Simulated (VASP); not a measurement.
# Au (Fm-3m) in VASP: notebook

Au is run at these levels: PBEsol; tasks: single point, relaxation of cell and atoms.

Program: VASP 6.6.1. These are calculated values, not measurements. Logs are shortened: lines on timing, memory, paths and dates and some standing lists are left out, and cuts for length are marked.

## 1. The cell of the first run

The structure is cubic, space group Fm-3m (No. 225). The conventional cell has a = 4.086 Å, b = 4.086 Å, c = 4.086 Å, α = 90.00°, β = 90.00°, γ = 90.00°. Au (site symmetry m-3m) has 12 Au at 2.89 Å within 3.8 Å.

## 2. Single point, PBEsol

INCAR

```
SYSTEM = Au
PREC     = Accurate       ! precision mode
ENCUT    = 500            ! plane-wave cutoff, eV
EDIFF    = 1E-6           ! SCF threshold, eV
ISMEAR   = -1             ! smearing method
SIGMA    = 0.1            ! smearing width, eV
LREAL    = .FALSE.        ! projectors in reciprocal space
LASPH    = .TRUE.         ! aspherical terms in the spheres
NELM     = 120            ! most SCF steps
ALGO     = Normal         ! electronic algorithm
ISIF     = 2              ! what is computed and relaxed
LWAVE    = .FALSE.        ! write WAVECAR
LCHARG   = .TRUE.         ! write CHGCAR
GGA      = PS             ! functional
LELF     = .TRUE.         ! ELF
LVHAR    = .TRUE.       
NBANDS   = 12             ! bands
GGA_COMPAT= .FALSE.
```

KPOINTS

```
Automatic mesh
0
G
  10 10 10
  0 0 0
```

POSCAR

```
Au
1.0
    2.8891886675      0.0000000000      0.0000000000
    1.4445943338      2.5021107824      0.0000000000
    1.4445943338      0.8340369275      2.3590126687
Au
1
Direct
    0.0000000000      0.0000000000      0.0000000000
```

Potentials or basis: VASP PAW PBE potentials, release 64 (Au).

Command:

```sh
> cat potpaw_PBE.64/Au/POTCAR > POTCAR
> mpirun -np 1 vasp_std > vasp.out
```

OUTCAR:

```text
SYSTEM = Au
   PREC = Accurate
   ENCUT = 500
   EDIFF = 1E-6
   ISMEAR = -1
   LREAL = .FALSE.
   LASPH = .TRUE.
   NELM = 120
   ISIF = 2
   GGA = PS

 ion  position               nearest neighbor table
   1  0.000  0.000  0.000-

  LATTYP: Found a face centered cubic cell.
 ALAT       =     4.0859297979

  Lattice vectors:

 A1 = (   2.8891886675,   0.0000000000,   0.0000000000)
 A2 = (   1.4445943338,   2.5021107824,   0.0000000000)
 A3 = (   1.4445943338,   0.8340369275,   2.3590126687)

Analysis of symmetry for initial positions (statically):
=====================================================================
 Subroutine PRICEL returns:
 Original cell was already a primitive cell.

 Routine SETGRP: Setting up the symmetry group for a
 face centered cubic supercell.

 Subroutine GETGRP returns: Found 48 space group operations
 (whereof 48 operations were pure point group operations)
 out of a pool of 48 trial point group operations.

The static configuration has the point symmetry O_h .

Analysis of symmetry for dynamics (positions and initial velocities):
=====================================================================
 Subroutine PRICEL returns:
 Original cell was already a primitive cell.

 Routine SETGRP: Setting up the symmetry group for a
 face centered cubic supercell.

 Subroutine GETGRP returns: Found 48 space group operations
 (whereof 48 operations were pure point group operations)
 out of a pool of 48 trial point group operations.

The dynamic configuration has the point symmetry O_h .

 Subroutine INISYM returns: Found 48 space group operations
 (whereof 48 operations are pure point group operations),
 and found     1 'primitive' translations

----------------------------------------------------------------------------------------

                                     Primitive cell

  volume of cell :      17.0535

  direct lattice vectors                    reciprocal lattice vectors
     2.889188668  0.000000000  0.000000000     0.346117930 -0.199831280 -0.141302053
     1.444594334  2.502110782  0.000000000     0.000000000  0.399662560 -0.141302053
     1.444594334  0.834036928  2.359012669     0.000000000  0.000000000  0.423906159

  length of vectors
     2.889188668  2.889188668  2.889188668     0.423906159  0.423906159  0.423906159

  position of ions in fractional coordinates (direct lattice)
     0.000000000  0.000000000  0.000000000

  ion indices of the primitive-cell ions
   primitive index   ion index
                 1           1

----------------------------------------------------------------------------------------

 KPOINTS: Automatic mesh

Automatic generation of k-mesh.
 Grid dimensions read from file:
 generate k-points for:   10   10   10

 Generating k-lattice:

  Cartesian coordinates                     Fractional coordinates (reciprocal lattice)
     0.034611793 -0.019983128 -0.014130205     0.100000000  0.000000000  0.000000000
     0.000000000  0.039966256 -0.014130205     0.000000000  0.100000000  0.000000000
     0.000000000  0.000000000  0.042390616     0.000000000  0.000000000  0.100000000

  Length of vectors
     0.042390616  0.042390616  0.042390616

  Shift w.r.t. Gamma in fractional coordinates (k-lattice)
     0.000000000  0.000000000  0.000000000

 Subroutine IBZKPT returns following result:
 ===========================================

 Found     47 irreducible k-points:

 Following reciprocal coordinates:
            Coordinates               Weight
  0.000000  0.000000  0.000000      1.000000
  0.100000  0.000000  0.000000      8.000000
  0.200000  0.000000  0.000000      8.000000
  0.300000  0.000000  0.000000      8.000000
  0.400000  0.000000  0.000000      8.000000
  0.500000  0.000000  0.000000      4.000000
[... 16 lines left out ...]
  0.300000  0.300000  0.000000      6.000000
  0.400000  0.300000  0.000000     24.000000
 [... further k-points ...]
   k-points           NKPTS =     47   k-points in BZ     NKDIM =     47   number of bands    NBANDS=     12
   number of dos      NEDOS =    301   number of ions     NIONS =      1
   total plane-waves  NPLWV =  13824
   dimension x,y,z NGX =    24 NGY =   24 NGZ =   24
   dimension x,y,z NGXF=    48 NGYF=   48 NGZF=   48
   ions per type =               1
   NGX,Y,Z   is equivalent  to a cutoff of  13.81, 13.81, 13.81 a.u.
   NGXF,Y,Z  is equivalent  to a cutoff of  27.62, 27.62, 27.62 a.u.
 SYSTEM =  Au
   PREC   = accura    normal or accurate (medium, high low for compatibility)
   ISTART =      0    job   : 0-new  1-cont  2-samecut
   ICHARG =      2    charge: 1-file 2-atom 10-const
   ISPIN  =      1    spin polarized calculation?
   LNONCOLLINEAR =      F non collinear calculations
   LSORBIT =      F    spin-orbit coupling
   LASPH  =      T    aspherical Exc in radial PAW
   ENCUT  =  500.0 eV  36.75 Ry    6.06 a.u.   5.27  5.27  5.27*2*pi/ulx,y,z
   NELM   =    120;   NELMIN=  2; NELMDL= -5     # of ELM steps
   EDIFF  = 0.1E-05   stopping-criterion for ELM
   LREAL  =      F    real-space projection
   EDIFFG = 0.1E-04   stopping-criterion for IOM
   NSW    =      0    number of steps for IOM
   IBRION =     -1    ionic relax: 0-MD 1-quasi-New 2-CG
   NFREE  =      0    steps in history (QN), initial steepest desc. (CG)
   ISIF   =      2    stress and relaxation
   ISYM   =      2    0-nonsym 1-usesym 2-fastsym
   POTIM  = 0.5000    time-step for ionic-motion
   TEBEG  =    0.0;   TEEND  =   0.0 temperature during run
   PSTRESS=    0.0 pullay stress
   NELECT =      11.0000    total number of electrons
   NUPDOWN=      -1.0000    fix difference up-down
   EMIN   =  10.00;   EMAX   =-10.00  energy-range for DOS
   EFERMI =   0.00;   METHOD = LEGACY
   ISMEAR =    -1;   SIGMA  =   0.10  broadening in eV -4-tet -1-fermi 0-gaus
   EFERMI_NEDOS =   21; number of points for ismear=-14 and -15
   IALGO  =     38    algorithm
   IMIX   =      4    mixing-type and parameters
     AMIX     =   0.40;   BMIX     =  1.00
     AMIX_MAG =   1.60;   BMIX_MAG =  1.00
  volume/ion in A,a.u.               =      17.05       115.08
  Fermi-wavevector in a.u.,A,eV,Ry     =   1.414495  2.673008 27.222493  2.000797
  Thomas-Fermi vector in A             =   2.536031
   LORBIT       =      0    0 simple, 1 ext, 2 COOP (PROOUT), +10 PAW based schemes
   GGA     = PS    functional components
   LHFCALC =     F    Hartree Fock is set to
   AEXX    =    0.0000 exact exchange contribution
   IVDW    =     0    specifies the selected vdW correction
   LEPSILON=     F    determine dielectric tensor
   LRPA    =     F    only Hartree local field effects (RPA)
 non-spin polarized calculation
  energy-cutoff  :      500.00
  volume of cell :       17.05
 maximum number of plane-waves:       444
 NGX is ok and might be reduce to    24

 number of electron      11.0000000 magnetization

 Free energy of the ion-electron system (eV)
  ---------------------------------------------------
  ext. energy  EPLUGINS =         0.00000000
  ---------------------------------------------------
  free energy    TOTEN  =        -3.91061937 eV

  energy without entropy =       -3.89295506  energy(sigma->0) =       -3.90178721

 E-fermi :   9.2354     XC(G=0): -12.8809

 val. band max:        9.1002667143   @ k =   0.5000   0.2000   0.1000
 cond. band min:       9.2986607266   @ k =   0.5000   0.1000   0.0000
 fundamental gap:      0.1983940123
 Fermi energy:         9.2353609385

 k-point     1 :       0.0000    0.0000    0.0000
  band No.  band energies     occupation
      1      -0.6469      2.00000
      2       4.5913      2.00000
      3       4.5913      2.00000
      4       4.5913      2.00000
      5       6.1201      2.00000
      6       6.1201      2.00000
      7      23.7667      0.00000
      8      27.7586      0.00000
      9      27.7586      0.00000
     10      27.7586      0.00000
     11      32.6228      0.00000
     12      37.2778      0.00000

 k-point     2 :       0.1000    0.0000    0.0000
  band No.  band energies     occupation
      1      -0.3024      2.00000
      2       4.4844      2.00000
      3       4.7043      2.00000
      4       4.7043      2.00000
      5       6.0737      2.00000
      6       6.0737      2.00000
      7      24.1328      0.00000
      8      25.8733      0.00000
      9      28.1624      0.00000
     10      28.1624      0.00000
     11      33.2619      0.00000
     12      35.6107      0.00000

 k-point     3 :       0.2000    0.0000    0.0000
  band No.  band energies     occupation
      1       0.6207      2.00000
      2       4.3452      2.00000
      3       4.8771      2.00000
      4       4.8771      2.00000
      5       6.1150      2.00000
      6       6.1150      2.00000
      7      22.2882      0.00000
      8      24.9528      0.00000
      9      29.0568      0.00000
     10      29.0568      0.00000
     11      31.0617      0.00000
     12      33.0144      0.00000
[... 286 lines left out ...]
 k-point    23 :       0.3000    0.3000    0.0000
  band No.  band energies     occupation
      1       2.2823      2.00000
      2       3.1550      2.00000
      3       5.6431      2.00000
      4       6.2964      2.00000
      5       6.2964      2.00000
      6       6.8552      2.00000
      7      22.5522      0.00000
      8      22.5522      0.00000
      9      23.1516      0.00000
     10      25.6302      0.00000
     11      27.3785      0.00000
     12      36.3042      0.00000

 k-point    24 :       0.4000    0.3000    0.0000
  band No.  band energies     occupation
      1       2.5567      2.00000
      2       3.0182      2.00000
      3       5.6772      2.00000
      4       6.4085      2.00000
      5       7.2487      2.00000
      6       7.8319      2.00000
      7      19.0058      0.00000
      8      21.3485      0.00000
      9      21.5594      0.00000
     10      26.5634      0.00000
     11      28.7699      0.00000
     12      36.4166      0.00000

 [... further k-points ...]

------------------------ aborting loop because EDIFF is reached ----------------------------------------

  FORCE on cell =-STRESS in cart. coord.  units (eV):
  Direction    XX          YY          ZZ          XY          YZ          ZX
  --------------------------------------------------------------------------------------
  -------------------------------------------------------------------------------------
  Total       -0.0279198     -0.0279198     -0.0279198     -0.0000000     -0.0000000     -0.0000000
  in kB       -2.6230672     -2.6230672     -2.6230672     -0.0000000     -0.0000000     -0.0000000
  external PRESSURE =      -2.6230672 kB  Pullay stress =       0.0000000 kB

 VOLUME and BASIS-vectors are now :
 -----------------------------------------------------------------------------
  energy-cutoff  :      500.00
  volume of cell :       17.05
      direct lattice vectors                 reciprocal lattice vectors
     2.889188668  0.000000000  0.000000000     0.346117930 -0.199831280 -0.141302053
     1.444594334  2.502110782  0.000000000     0.000000000  0.399662560 -0.141302053
     1.444594334  0.834036928  2.359012669     0.000000000  0.000000000  0.423906159

 POSITION                                       TOTAL-FORCE (eV/Angst)
 -----------------------------------------------------------------------------------
      0.00000      0.00000      0.00000         0.000000      0.000000      0.000000
 -----------------------------------------------------------------------------------
    total drift:                               -0.000000     -0.000000      0.000000

  FREE ENERGIE OF THE ION-ELECTRON SYSTEM (eV)
  ---------------------------------------------------
  free  energy   TOTEN  =        -3.9106193660 eV

  energy  without entropy=       -3.8929550554  energy(sigma->0) =       -3.90178721
```

It took 7 s on 1 thread of Intel Xeon 8259CL, shared host; peak memory 0.14 GiB.

Results:

- Free energy: -3.9106 eV
- Pressure: -0.3 GPa
- Band gap on the k mesh: zero (an odd number of electrons rules out a gap without spin polarisation)

Levels at points of the mesh, in eV from the Fermi level:
| k point | band 2 | band 3 | band 4 | band 5 | band 6 | band 7 | band 8 | band 9 | band 10 | band 11 |
| --- | --- | --- | --- | --- | --- | --- | --- | --- | --- | --- |
| (0.00, 0.00, 0.00) | -4.64 | -4.64 | -4.64 | -3.12 | -3.12 | 14.53 | 18.52 | 18.52 | 18.52 | 23.39 |
| (0.50, 0.00, 0.00) | -4.68 | -4.68 | -1.91 | -1.91 | -0.99 | 3.08 | 13.97 | 17.12 | 17.12 | 24.91 |
| (0.50, 0.50, 0.00) | -6.71 | -1.95 | -1.59 | -1.59 | 0.99 | 5.77 | 9.98 | 9.98 | 17.19 | 19.81 |

Caveat: the PAW data sets were made with another functional, which shifts forces and pressure a little; spin-orbit coupling is left out, which moves the levels of the heavy elements.

## 3. Relaxation of cell and atoms, PBEsol

This run uses another cell than the first one, of 16.85 Å³/atom.

INCAR

```
ALGO     = Normal         # electronic algorithm
EDIFF    = 1E-7           # SCF threshold, eV
EDIFFG   = -0.02          # ionic threshold
ENCUT    = 500            # plane-wave cutoff, eV
GGA      = PS             # functional
GGA_COMPAT= False        
IBRION   = 2              # ionic algorithm
ISIF     = 3              # what is computed and relaxed
ISMEAR   = -1             # smearing method
LASPH    = True           # aspherical terms in the spheres
LCHARG   = False          # write CHGCAR
LREAL    = False          # projectors in reciprocal space
LWAVE    = False          # write WAVECAR
NELM     = 120            # most SCF steps
NELMIN   = 4            
NSW      = 80             # ionic steps
PREC     = Accurate       # precision mode
SIGMA    = 0.1            # smearing width, eV
```

KPOINTS

```
k-points
0
Gamma
  10 10 10
```

POSCAR

```
Au
1.0
    2.8779250000      0.0000000000      0.0000000000
    1.4389625000      2.4923561602      0.0000000000
    1.4389625000      0.8307853867      2.3498159227
Au
1
Direct
    0.0000000000      0.0000000000      0.0000000000
```

Potentials or basis: VASP PAW PBE potentials, release 64 (Au).

Command:

```sh
> cat potpaw_PBE.64/Au/POTCAR > POTCAR
> mpirun -np 1 vasp_std > vasp.out
```

It took 14 s on 1 thread of Intel Xeon 8259CL, shared host; peak memory 0.15 GiB.

Results (log left out):

- Free energy: -3.9105 eV
- Relaxed volume: 17.03 Å³/atom
- Relaxed cell: a = 2.888 Å, b = 2.888 Å, c = 2.888 Å, α = 60.00°, β = 60.00°, γ = 60.00°
- Space group after relaxing (to 0.1 Å): Fm-3m (No. 225)
- Energy gained by relaxing: 1.0 meV/atom
- Ionic steps: 3
- Pressure after relaxing: 0.0 GPa
- Band gap on the k mesh: zero (an odd number of electrons rules out a gap without spin polarisation)

The path:
```
step  energy change (eV)  largest force (eV/Å)  pressure (GPa)  volume (Å³)
   1              0.0000                0.0000            1.81        16.85
   2              0.0017                0.0000           -2.81        17.32
   3             -0.0010                0.0000            0.00        17.03
```

Final structure:
```xyz
1
Lattice="2.8878 0.0000 0.0000 1.4439 2.5009 0.0000 1.4439 0.8336 2.3578" Properties=species:S:1:pos:R:3 pbc="T T T"
Au    0.0000    0.0000    0.0000
```

Levels at points of the mesh, in eV from the Fermi level:
| k point | band 2 | band 3 | band 4 | band 5 | band 6 | band 7 | band 8 | band 9 |
| --- | --- | --- | --- | --- | --- | --- | --- | --- |
| (0.00, 0.00, 0.00) | -4.65 | -4.65 | -4.65 | -3.12 | -3.12 | 14.53 | 18.53 | 18.53 |
| (0.50, 0.00, 0.00) | -4.69 | -4.69 | -1.92 | -1.92 | -1.00 | 3.09 | 13.97 | 17.13 |
| (0.50, 0.50, 0.00) | -6.73 | -1.96 | -1.59 | -1.59 | 0.98 | 5.78 | 9.99 | 9.99 |

Caveat: the PAW data sets were made with another functional, which shifts forces and pressure a little; spin-orbit coupling is left out, which moves the levels of the heavy elements. Zero-point motion and thermal expansion aren't in these numbers.

The gap in the log of VASP goes by the Fermi energy; the results here count the filled bands.